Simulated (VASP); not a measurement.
A run of VASP 6.6.1 is set up as follows.

INCAR

```
PREC = Accurate ; ENCUT = 520
EDIFF = 1E-6 ; ISMEAR = 0
SIGMA = 0.02 ; LREAL = Auto
LASPH = True ; NELM = 60
ALGO = Normal ; ISIF = 2
LWAVE = False ; LCHARG = False
GGA = PE ; NELECT = 74.0
NBANDS = 52
```

Contents of KPOINTS:

```
Automatic mesh
0
Gamma
  2 2 2
```

POSCAR

```
CuSi16
1.0
    0.0000000000      5.4300000000      5.4300000000
    5.4300000000      0.0000000000      5.4300000000
    5.4300000000      5.4300000000      0.0000000000
Si Cu
16 1
Direct
    0.0007859116      0.0057021179     -0.0073975138
    0.1253244936      0.1317408840      0.1164460405
   -0.0138166667     -0.0061958564      0.4908313996
    0.1204826888      0.0963685083      0.6248298343
   -0.0024614180      0.5061437385     -0.0000991713
    0.1296203499      0.6160761510      0.1300671271
    0.0079730203      0.4677879374      0.5125109576
    0.1225947514      0.6137783610      0.6272577348
    0.4980094843      0.0065446593      0.0027315838
    0.6204067219      0.1349312155      0.1248973297
    0.4882089319      0.0057492634      0.5053065378
    0.6118279926      0.1317810313      0.6300500921
    0.5012926335      0.5095515654      0.0058775322
    0.6252638122      0.6327702578      0.1299680479
    0.4952337017      0.5061810313      0.5022478821
    0.6255623389      0.6160790976      0.6341999079
    0.8592368324      0.8378009208      0.3636394107
```

Potentials or basis: VASP PAW PBE potentials, release 64 (Si, Cu).

Run with:

```sh
$ cat potpaw_PBE.64/Si/POTCAR potpaw_PBE.64/Cu/POTCAR > POTCAR
$ mpirun -np 1 vasp_std > vasp.out
```

Q: Predict the largest force.

A: 0.018 eV/Å.

Forces on the atoms (eV/Å):
```
Si  -0.013 -0.009  0.008
Si  -0.003  0.002 -0.001
Si   0.001  0.007  0.000
Si   0.005 -0.008  0.002
Si  -0.002  0.004  0.004
Si  -0.006 -0.001  0.005
Si  -0.004  0.006 -0.003
Si   0.001  0.004  0.003
Si   0.004  0.002  0.003
Si   0.000 -0.003  0.002
Si   0.003 -0.007 -0.014
Si  -0.002  0.004 -0.002
Si  -0.002  0.003 -0.002
Si   0.001  0.006  0.000
Si   0.005  0.004 -0.003
Si   0.009 -0.002 -0.003
Cu   0.004 -0.015  0.001
```

Caveat: the k points lie up to 0.50 Å⁻¹ apart; the cell carries a net charge on a neutralising background, which shifts energy and pressure.

Run time: the PBE single point behind this (17 atoms in its input) took 11 min of wall time on one MPI rank of Intel Xeon 8259CL. The host was shared with other jobs, which can slow a run.
